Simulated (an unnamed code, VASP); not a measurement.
**Ta in VASP and in the unnamed code**

Contents of INCAR:

```
  PREC = Accurate
  ENCUT = 520
  EDIFF = 1E-7
  ISMEAR = -1
  SIGMA = 0.08
  LREAL = False
  LASPH = True
  NELM = 60
  ALGO = Normal
  ISIF = 2
  LWAVE = False
  LCHARG = True
  GGA = PS
  LELF = True
  LVHAR = True
  NBANDS = 36
```

File KPOINTS:

```
regular mesh
0
Gamma
  12 12 1
```

Contents of POSCAR:

```
Ta
1.0
    3.2812985075      0.0000000000      0.0000000000
    0.0000000000      3.2812985075      0.0000000000
    0.0000000000      0.0000000000     22.5626000000
Ta
5
Direct
    0.0000000000      0.0000000000      0.3629590335
    0.5000000000      0.5000000000      0.4261914717
    0.0000000000      0.0000000000      0.5000000219
    0.5000000000      0.5000000000      0.5738085343
    0.0000000000      0.0000000000      0.6370409386
```

Input for the unnamed code:

```yaml
crystal:
  lattice:
    - [3.2812985075, 0.0, 0.0]
    - [0.0, 3.2812985075, 0.0]
    - [0.0, 0.0, 22.5626]
  atoms:
    - { symbol: Ta, position: [0.0, 0.0, 0.3629590335] }
    - { symbol: Ta, position: [0.5, 0.5, 0.4261914717] }
    - { symbol: Ta, position: [0.0, 0.0, 0.5000000219] }
    - { symbol: Ta, position: [0.5, 0.5, 0.5738085343] }
    - { symbol: Ta, position: [0.0, 0.0, 0.6370409386] }
kpoints:
  mp_grid: { grid: [12, 12, 1] }
scf:
  occupations: { method: fermi_dirac, width: 0.08 }
hamiltonian:
  xc: pbesol
  pseudopotentials: { kind: paw }
output:
  forces: true
  stress: true
  eigenvalues: true
  core_levels:
    shells: { Ta: ["4f"] }
    counted_from: fermi_level
    add_spin: false
```

Alike in both runs: task single point; functional PBEsol; k mesh 12 × 12 × 1; occupations fermi-dirac, width 0.08 eV; no spin polarisation.

|  | VASP | unnamed code |
| --- | --- | --- |
| version | VASP 6.6.1 | unnamed code |
| potentials or method | VASP PAW PBE potentials, release 64 (Ta_pv) | PAW with the unnamed code's default frozen-core files, scalar-relativistic |
| plane-wave cutoff (eV) | 520 | 420 |
| valence electrons in the cell | 55 | 65 |

|  | VASP | unnamed code | unnamed code less VASP |
| --- | --- | --- | --- |
| rms of the force components (eV/Å) | 0.003 | 0.003 | -0.0007 |

VASP's potentials were made for PBE, not for PBEsol. Atom by atom the forces differ by 0.006 eV/Å (rms over components). With one functional, cell and mesh, what is left measures potentials, basis and numerics. VASP's potentials hold 55 valence electrons a cell and the unnamed code's 65, so a difference there can come from the potentials and not from the codes.

Spin-orbit coupling is off throughout.

Cost of the runs:

|  | VASP | unnamed code |
| --- | --- | --- |
| wall time | not given | 68 s |
| run on | 1 core | 2 threads |
| processor | Intel Xeon 6975P-C (Granite Rapids) | Arm Neoverse V1 |
| launch command | `mpirun -np 1 vasp_std > vasp.out` | `dft run input.yaml --threads 2 --pin off --max-ram 4096MiB --backend cpu --events-out ev --progress --plain --runs-dir out` |

Each time is that of a single run on a host shared with other jobs, which can slow it. A time includes anything else that the run computed. The unnamed code was a development build.
